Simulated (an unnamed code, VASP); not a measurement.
## One calculation of Sc, two programs

INCAR

```
ALGO = Fast
EDIFF = 1E-6
ENCUT = 520
GGA = PS
ISIF = 2
ISMEAR = 0
LASPH = T
LCHARG = T
LELF = T
LREAL = F
LVHAR = T
LWAVE = F
NBANDS = 12
NELM = 80
PREC = Accurate
SIGMA = 0.15
```

The input KPOINTS:

```
k-points
0
Gamma
  18 18 18
```

Contents of POSCAR:

```
Sc
1.0
    0.0000000000      2.2023850000      2.2023850000
    2.2023850000      0.0000000000      2.2023850000
    2.2023850000      2.2023850000      0.0000000000
Sc
1
Direct
    0.0000000000      0.0000000000      0.0000000000
```

Input for the unnamed code:

```yaml
crystal:
  lattice:
    - [0.0, 2.202385, 2.202385]
    - [2.202385, 0.0, 2.202385]
    - [2.202385, 2.202385, 0.0]
  atoms:
    - { symbol: Sc, position: [0.0, 0.0, 0.0] }
basis:
  ecutwfc: 420
kpoints:
  mp_grid: { grid: [18, 18, 18] }
hamiltonian:
  xc: pbesol
scf:
  occupations: { method: gaussian, width: 0.15 }
output:
  forces: true
  stress: true
  eigenvalues: true
```

Change from the starting cell: strain -0.030 along x and y, -0.030 along z, atoms carried along.

Alike in both runs: task single point; functional PBEsol; k mesh 18 × 18 × 18; occupations gaussian, width 0.15 eV; no spin polarisation.

|  | VASP | unnamed code |
| --- | --- | --- |
| version | VASP 6.6.1 | unnamed code |
| potentials or method | VASP PAW PBE potentials, release 64 (Sc_sv) | scalar-relativistic, plane waves, PAW |
| plane-wave cutoff (eV) | 520 | 420 |
| valence electrons in the cell | 11 | 11 |

```csv
,VASP,unnamed code,unnamed code less VASP
gap on the k mesh at the Fermi level (eV),none,none,-
pressure (GPa),6.3,6.3,+0.01
```

VASP's potentials were made for PBE, not for PBEsol. A gap of «none» marks a metal or a gap that the smearing closes. With one functional, cell and mesh, what is left measures potentials, basis and numerics.

How long it took:

- unnamed code: 1.8 s of wall time on 1 thread of an Arm Neoverse V2, started by `dft run input.yaml --threads 1 --pin off --max-ram 2560MiB --backend cpu --events-out ev --progress --plain --runs-dir out`.

Each time is that of a single run on a host shared with other jobs, which can slow it. A run may also have computed things that aren't shown. The unnamed code was a development build.
